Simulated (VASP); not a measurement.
Input of a VASP 6.6.1 run:

INCAR

```
PREC = Accurate
ENCUT = 520
EDIFF = 1E-6
ISMEAR = 0
SIGMA = 0.05
LREAL = F
LASPH = T
NELM = 100
ALGO = Normal
ISIF = 2
LWAVE = F
LCHARG = F
GGA = PS
NBANDS = 51
```

The input KPOINTS:

```
Automatic mesh
0
Gamma
  8 8 8
```

File POSCAR:

```
SrTiO3
1.0
   -2.7435446834      2.7435446834      3.9043133139
    2.7435446834     -2.7435446834      3.9043133139
    2.7435446834      2.7435446834     -3.9043133139
Sr Ti O
2 2 6
Direct
    0.7500000000      0.2500000000      0.5000000000
    0.2500000000      0.7500000000      0.5000000000
    0.0000000000      0.0000000000      0.0000000000
    0.5000000000      0.5000000000      0.0000000000
    0.2500000000      0.2500000000      0.0000000000
    0.7500000000      0.7500000000      0.0000000000
    0.7467027098      0.2467027098      0.9507090510
    0.2253545255      0.2746454745      0.5000000000
    0.2746454745      0.7746454745      0.0492909490
    0.7746454745      0.7253545255      0.5000000000
```

Potentials or basis: VASP PAW PBE potentials, release 64 (Sr_sv, Ti_sv, O).

Command:

```console
$ cat potpaw_PBE.64/Sr_sv/POTCAR potpaw_PBE.64/Ti_sv/POTCAR potpaw_PBE.64/O/POTCAR > POTCAR
$ mpirun -np 1 vasp_std > vasp.out
```

Problem. What does it give for the pressure?

Solution. 0.7 GPa.

Problem. What does it give for the band gap on the k mesh?

Solution. 1.94 eV.

Stress tensor (GPa, compression positive):
```
 0.68  0.15 -0.24
 0.15  0.68 -0.24
-0.24 -0.24  0.87
```

Caveat: the cell differs from its parent crystal (atom 7 (O) moved +0.167 Å along Cartesian [0 0 1]); the PAW data sets were made with another functional, which shifts forces and pressure a little. A k mesh can miss the band edges.

Time and hardware: the PBEsol single point behind this (10 atoms in its input) took 27 min (wall time) on one MPI rank of virtual AMD Turin. The host was shared with other jobs, which can slow a run.
